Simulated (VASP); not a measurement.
Set up this calculation in VASP 6.6.1, as the native input.

```yaml
Task: single point
Functional: r2SCAN
Potentials_or_basis: VASP PAW PBE potentials, release 64 (Si, O)
Cutoff: 520 eV
k_mesh: 6 × 6 × 8
Occupations: gaussian, width 0.05 eV
Spin: no spin polarisation
Dipole_correction: no
Further_INCAR_settings: ALGO = Normal; EDIFF = 1e-06; NBANDS = 25
```

SiO2:

```xyz
6
Lattice="4.1854 0.0000 0.0000 0.0000 4.1854 0.0000 0.0000 0.0000 2.6687" Properties=species:S:1:pos:R:3 pbc="T T T"
Si    2.0927    2.0927    1.5344
Si    0.0000    0.0000    0.2000
O     2.9042    2.9042    0.0000
O     0.8115    3.3739    1.3344
O     1.2812    1.2812    0.0000
O     3.3739    0.8115    1.3344
```

This cell differs from its parent crystal: all Si atoms moved -0.200 Å, as atom 1 towards its neighbour atom 1 (Si) at 2.669 Å.

These files were run (other wordings do the same):

POSCAR

```
SiO2
1.0
    4.1854060871      0.0000000000      0.0000000000
    0.0000000000      4.1854060871      0.0000000000
    0.0000000000      0.0000000000      2.6687449852
Si O
2 4
Direct
    0.5000000000      0.5000000000      0.5749415928
    0.0000000000      0.0000000000      0.0749415928
    0.6938852015      0.6938852015      0.0000000000
    0.1938852015      0.8061147985      0.5000000000
    0.3061147985      0.3061147985      0.0000000000
    0.8061147985      0.1938852015      0.5000000000
```

INCAR.step1

```
ALGO = Normal ; EDIFF = 1E-4
ENCUT = 520 ; GGA = PE
ISMEAR = 0 ; LASPH = True
LCHARG = False ; LREAL = False
LWAVE = True ; NBANDS = 25
NELM = 100 ; PREC = Accurate
SIGMA = 0.05
```

INCAR.step2

```
ALGO = Normal ; EDIFF = 1E-6
ENCUT = 520 ; ISIF = 2
ISMEAR = 0 ; ISTART = 1
LASPH = True ; LCHARG = False
LMIXTAU = True ; LREAL = False
LWAVE = False ; METAGGA = R2SCAN
NBANDS = 25 ; NELM = 100
PREC = Accurate ; SIGMA = 0.05
```

KPOINTS

```
k-points
0
Gamma
  6 6 8
```

Potentials or basis: VASP PAW PBE potentials, release 64 (Si, O).

The run is started by

```bash
$ cat potpaw_PBE.64/Si/POTCAR potpaw_PBE.64/O/POTCAR > POTCAR
$ cp INCAR.step1 INCAR
$ mpirun -np 1 vasp_std > vasp.out
$ cp INCAR.step2 INCAR
$ mpirun -np 1 vasp_std > vasp.out
```

Results of the run:

```json
{"Pressure": "11.8 GPa", "Largest force": "5.044 eV/Å", "Band gap on the k mesh": "6.24 eV"}
```

Caveat: the cell differs from its parent crystal (all Si atoms moved -0.200 Å, as atom 1 towards its neighbour atom 1 (Si) at 2.669 Å); the stress differs along the axes, from 9 to 16 GPa; the PAW data sets were made with another functional, which shifts forces and pressure a little.

It took 110 s on 1 thread of AMD EPYC 9R45 96-Core Processor (Zen 5), with other jobs on the host, peak memory 0.15 GiB.
